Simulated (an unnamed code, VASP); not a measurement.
# One calculation of As, two programs

The input POSCAR:

```
As
1.0
    4.8073435832      0.0000000000      0.0000000000
    0.0000000000      3.6157297347      0.0000000000
    0.0000000000      0.0000000000     28.2703730404
As
4
Direct
    0.0757352106      0.0000000000      0.3777643818
    0.4242647894      0.5000000000      0.3777643818
    0.5757352106      0.5000000000      0.2943173051
    0.9242647894      0.0000000000      0.2943173051
```

File INCAR.step1:

```
SYSTEM = As
PREC = Accurate
ENCUT = 520
ISMEAR = 0
SIGMA = 0.01
LREAL = .False.
LASPH = .True.
NELM = 100
LDIPOL = .True.
IDIPOL = 3
DIPOL = 0.5 0.5 0.336
NBANDS = 18
GGA = PE
ALGO = Normal
EDIFF = 1E-4
LWAVE = .True.
LCHARG = .False.
```

File INCAR.step2:

```
SYSTEM = As
PREC = Accurate
ENCUT = 520
EDIFF = 1E-7
ISMEAR = 0
SIGMA = 0.01
LREAL = .False.
LASPH = .True.
NELM = 100
ALGO = Normal
ISIF = 2
LWAVE = .False.
LCHARG = .True.
LDIPOL = .True.
IDIPOL = 3
DIPOL = 0.5 0.5 0.336
METAGGA = R2SCAN
LMIXTAU = .True.
LELF = .True.
LVHAR = .True.
LVACPOTAV = .True.
NBANDS = 18
ISTART = 1
```

File KPOINTS:

```
regular mesh
0
Gamma
  6 8 1
  0 0 0
```

Input for the unnamed code:

```yaml
crystal:
  lattice:
    - [4.8073435832, 0.0, 0.0]
    - [0.0, 3.6157297347, 0.0]
    - [0.0, 0.0, 28.2703730404]
  atoms:
    - { symbol: As, position: [0.0757352106, 0.0, 0.3777643818] }
    - { symbol: As, position: [0.4242647894, 0.5, 0.3777643818] }
    - { symbol: As, position: [0.5757352106, 0.5, 0.2943173051] }
    - { symbol: As, position: [0.9242647894, 0.0, 0.2943173051] }
  periodic: [true, true, false]
kpoints:
  mp_grid: { grid: [6, 8, 1] }
  band_path:
    path: [[0.0, 0.0, 0.0], [0.5, 0.0, 0.0], [0.5, 0.5, 0.0], [0.0, 0.5, 0.0]]
    npoints: 1
hamiltonian:
  xc: r2scan
scf:
  occupations: { method: fixed }
  n_extra_bands: 5
output:
  forces: true
  stress: true
  eigenvalues: true
  write_density: true
  write_potential: true
  elf: true
  volumetric_format: npy
```

Change from the starting cell: uniaxial_y strain -0.5%.

Alike in both runs: task single point; functional r2SCAN; k mesh 6 × 8 × 1; no spin polarisation.

|  | VASP | unnamed code |
| --- | --- | --- |
| version | VASP 6.6.1 | unnamed code |
| potentials or method | VASP PAW PBE potentials, release 64 (As) | plane waves, PAW |
| plane-wave cutoff (eV) | 520 | 500 |
| occupations | gaussian, width 0.01 eV | fixed |
| valence electrons in the cell | 20 | 60 |

|  | VASP | unnamed code | unnamed code less VASP |
| --- | --- | --- | --- |
| gap on the k mesh at the Fermi level (eV) | 1.10 | 1.10 | +0.008 |
| rms of the force components (eV/Å) | 0.019 | 0.002 | -0.0165 |

VASP's potentials were made for PBE, not for r2SCAN. Atom by atom the forces differ by 0.021 eV/Å (rms over components). VASP's potentials hold 20 valence electrons a cell and the unnamed code's 60, so a difference there can come from the potentials and not from the codes. The unnamed code's warnings: xc potential rough in thin density.

How long it took:

- unnamed code: 15 s of wall time on 4 threads of an Intel Xeon Platinum 8375C (Ice Lake), started by `dft run input.yaml --threads 4 --pin off --max-ram 5529MiB --backend cpu --events-out ev --progress --plain --runs-dir out`.

Each time is that of a single run on a shared host, so it is rough. A time includes anything else that the run computed. The unnamed code was a development build. These times show the scale of the cost.
